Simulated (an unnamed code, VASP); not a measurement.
**Ga: VASP beside the unnamed code**

INCAR

```
SYSTEM = Ga
ALGO     = Fast           ! electronic algorithm
EDIFF    = 1E-7           ! SCF threshold, eV
ENCUT    = 520            ! plane-wave cutoff, eV
GGA      = PS             ! functional
ISIF     = 2              ! what is computed and relaxed
ISMEAR   = 0              ! smearing method
LASPH    = .TRUE.         ! aspherical terms in the spheres
LCHARG   = .FALSE.        ! write CHGCAR
LREAL    = .FALSE.        ! projectors in reciprocal space
LWAVE    = .FALSE.        ! write WAVECAR
NBANDS   = 34             ! bands
NELM     = 100            ! most SCF steps
PREC     = Accurate       ! precision mode
SIGMA    = 0.15           ! smearing width, eV
```

Contents of KPOINTS:

```
k-points
0
G
  10 10 10
  0 0 0
```

The input POSCAR:

```
Ga
1.0
    2.2350478178     -3.7986615528      0.0000000000
    2.2350478178      3.7986615528      0.0000000000
    0.0000000000      0.0000000000      3.8163097021
Ga
4
Direct
    0.1559156097      0.8440843903      0.0832479706
    0.6559156097      0.3440843903      0.4167520294
    0.8440843903      0.1559156097      0.9167520294
    0.3440843903      0.6559156097      0.5832479706
```

Input for the unnamed code:

```yaml
crystal:
  lattice:
    - [2.2350478178, -3.7986615528, 0.0]
    - [2.2350478178, 3.7986615528, 0.0]
    - [0.0, 0.0, 3.8163097021]
  atoms:
    - { symbol: Ga, position: [0.1559156097, 0.8440843903, 0.0832479706] }
    - { symbol: Ga, position: [0.6559156097, 0.3440843903, 0.4167520294] }
    - { symbol: Ga, position: [0.8440843903, 0.1559156097, 0.9167520294] }
    - { symbol: Ga, position: [0.3440843903, 0.6559156097, 0.5832479706] }
basis:
  ecutwfc: 420
kpoints:
  mp_grid: { grid: [10, 10, 10] }
hamiltonian:
  xc: pbesol
scf:
  occupations: { method: gaussian, width: 0.15 }
output:
  forces: true
  stress: true
  eigenvalues: true
```

Change from the starting cell: engineering shear strain xz +0.0000, normal strain along z -0.1500.

Alike in both runs: task single point; functional PBEsol; k mesh 10 × 10 × 10; occupations gaussian, width 0.15 eV; no spin polarisation.

|  | VASP | unnamed code |
| --- | --- | --- |
| version | VASP 6.6.1 | unnamed code |
| potentials or method | VASP PAW PBE potentials, release 64 (Ga_d) | scalar-relativistic, plane waves, PAW |
| plane-wave cutoff (eV) | 520 | 420 |
| valence electrons in the cell | 52 | 52 |

```tsv
	VASP	unnamed code	unnamed code less VASP
gap on the k mesh at the Fermi level (eV)	none	none	-
pressure (GPa)	17.0	16.9	-0.12
traceless stress, the component that is largest in VASP (GPa)	11.37	11.35	-0.021
rms of the force components (eV/Å)	0.708	0.702	-0.0060
```

VASP's potentials were made for PBE, not for PBEsol. Atom by atom the forces differ by 0.006 eV/Å (rms over components). A gap of «none» marks a metal or a gap that the smearing closes.

Run times:

|  | VASP | unnamed code |
| --- | --- | --- |
| wall time | not given | 23 s |
| run on | 1 core | 4 threads |
| processor | Intel Xeon 6975P-C (Granite Rapids) | Intel Xeon at 2.5 GHz (Skylake/Cascade Lake) |
| launch command | `mpirun -np 1 vasp_std > vasp.out` | `dft run input.yaml --threads 4 --pin off --max-ram 8192MiB --backend cpu --events-out ev --progress --plain --runs-dir out` |

Each run was timed once on a host shared with other jobs, which can slow it. A run may also have computed things that aren't shown. The unnamed code was a development build.
